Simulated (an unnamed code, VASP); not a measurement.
# One calculation of Hf2TaN2, two programs

Contents of INCAR:

```
PREC     = Accurate       # precision mode
ENCUT    = 520            # plane-wave cutoff, eV
EDIFF    = 1E-6           # SCF threshold, eV
ISMEAR   = 0              # smearing method
SIGMA    = 0.1            # smearing width, eV
LREAL    = False          # projectors in reciprocal space
LASPH    = True           # aspherical terms in the spheres
NELM     = 60             # most SCF steps
ALGO     = Normal         # electronic algorithm
ISIF     = 2              # what is computed and relaxed
LWAVE    = False          # write WAVECAR
LCHARG   = False          # write CHGCAR
GGA      = PE             # functional
NBANDS   = 28             # bands
```

The input KPOINTS:

```
regular mesh
0
Gamma
  4 4 4
```

The input POSCAR:

```
Hf2TaN2
1.0
    3.9554573300      0.0000000000      0.0000000000
    0.0000000000      3.9554573300      0.0000000000
    0.0000000000      0.0000000000      5.3654614000
Hf Ta N
2 1 2
Direct
    0.0000000000      0.5000000000      0.5000000000
    0.5000000000      0.0000000000      0.5000000000
    0.0000000000      0.0000000000      0.0000000000
    0.5000000000      0.5000000000      0.2399999900
    0.5000000000      0.5000000000      0.7600000100
```

Input for the unnamed code:

```yaml
crystal:
  lattice:
    - [3.95545733, 0.0, 0.0]
    - [0.0, 3.95545733, 0.0]
    - [0.0, 0.0, 5.3654614]
  atoms:
    - { symbol: Hf, position: [0.0, 0.5, 0.5] }
    - { symbol: Hf, position: [0.5, 0.0, 0.5] }
    - { symbol: Ta, position: [0.0, 0.0, 0.0] }
    - { symbol: "N", position: [0.5, 0.5, 0.23999999] }
    - { symbol: "N", position: [0.5, 0.5, 0.76000001] }
basis:
  ecutwfc: 420
kpoints:
  mp_grid: { grid: [4, 4, 4] }
hamiltonian:
  xc: pbe
scf:
  occupations: { method: gaussian, width: 0.1 }
  lower_state_search: "off"
output:
  forces: true
  stress: true
  eigenvalues: true
```

Change from the starting cell: species swapped into the CeMg2Si2 type (P4/mmm, No. 123).

Alike in both runs: task single point; functional PBE; k mesh 4 × 4 × 4; occupations gaussian, width 0.1 eV; no spin polarisation.

|  | VASP | unnamed code |
| --- | --- | --- |
| version | VASP 6.6.1 | unnamed code |
| potentials or method | VASP PAW PBE potentials, release 64 (Hf_pv, Ta_pv, N) | scalar-relativistic, plane waves, PAW |
| plane-wave cutoff (eV) | 520 | 420 |
| valence electrons in the cell | 41 | 75 |

VASP gave:

```
gap on the k mesh at the Fermi level (eV)                     : none
pressure (GPa)                                                : -18.8
traceless stress, the component that is largest in VASP (GPa) : 1.08
rms of the force components (eV/Å)                            : 0.607
```

Q: Estimate the unnamed code's values.

A: gap on the k mesh at the Fermi level (eV): none; pressure (GPa): -18.0; traceless stress, the component that is largest in VASP (GPa): 0.85; rms of the force components (eV/Å): 0.577.

Atom by atom the forces differ by 0.031 eV/Å (rms over components). A gap of «none» marks a metal or a gap that the smearing closes. VASP's potentials hold 41 valence electrons a cell and the unnamed code's 75, so a difference there can come from the potentials and not from the codes.

The k mesh is coarse, so the values compare programs but aren't converged. Neither program's run includes spin-orbit coupling.

Cost of the runs:

|  | unnamed code | VASP |
| --- | --- | --- |
| wall time | 9.8 s | not given |
| run on | 1 thread | 1 core |
| processor | Intel Xeon at 2.5 GHz (Skylake/Cascade Lake) | Intel Xeon 6975P-C (Granite Rapids) |
| launch command | `dft run input.yaml --threads 1 --pin off --max-ram 2560MiB --backend cpu --events-out ev --progress --plain --runs-dir out` | `mpirun -np 1 vasp_std > vasp.out` |

Each run was timed once on a host shared with other jobs, which can slow it. A time includes anything else that the run computed. The unnamed code was a development build. These times show the scale of the cost.
